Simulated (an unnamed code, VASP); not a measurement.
## One calculation of Ni3N2, two programs

```
Ni N
1.0
     4.06358    0.00000    0.00000
    -2.03179    3.51916    0.00000
     0.00000    0.00000    4.66703
Ni N
3 2
Direct
  0.33333 0.66667 0.50000
  0.66667 0.33333 0.50000
  0.00000 0.00000 0.00000
  0.00000 0.00000 0.36777
  0.00000 0.00000 0.63223
```

Alike in both runs: functional PBE; k mesh 12 × 12 × 8; occupations gaussian, width 0.1 eV; collinear spin.

The unnamed code relaxed the structure, and its values are those at the end. VASP's run is a single point on that final structure, the one shown.

|  | VASP | unnamed code |
| --- | --- | --- |
| version | VASP 6.6.1 | unnamed code |
| potentials or method | VASP PAW PBE potentials, release 64 (Ni_sv_GW, N) | scalar-relativistic, plane waves, PAW |
| plane-wave cutoff (eV) | 600 | 420 |
| valence electrons in the cell | 64 | 64 |

|  | VASP | unnamed code | unnamed code less VASP |
| --- | --- | --- | --- |
| gap on the k mesh at the Fermi level (eV) | none | none | - |
| rms of the force components (eV/Å) | 0.082 | 0.001 | -0.0810 |
| net moment per atom (μB) | 0.13 | 0.13 | -0.001 |
| size of the moment on the site where the two differ most (μB) | 0.36 | 0.36 | -0.002 |

Site moments also hang on the region over which each program counts them. A gap of «none» marks a metal or a gap that the smearing closes. With one functional, cell and mesh, what is left measures potentials, basis and numerics.

Noted on VASP's run: the standard files for N, O and F lose accuracy on very short bonds.

Cost of the runs:

- unnamed code: 82 s of wall time on 1 thread of an Intel Xeon 6975P-C (Granite Rapids), started by `dft run input.yaml --threads 1 --pin off --max-ram 2560MiB --backend cpu --events-out ev --progress --plain --runs-dir out`.

Each time is that of a single run on a host shared with other jobs, which can slow it. The unnamed code's time covers its whole relaxation, of 4 steps. The unnamed code was a development build. These times show the scale of the cost.
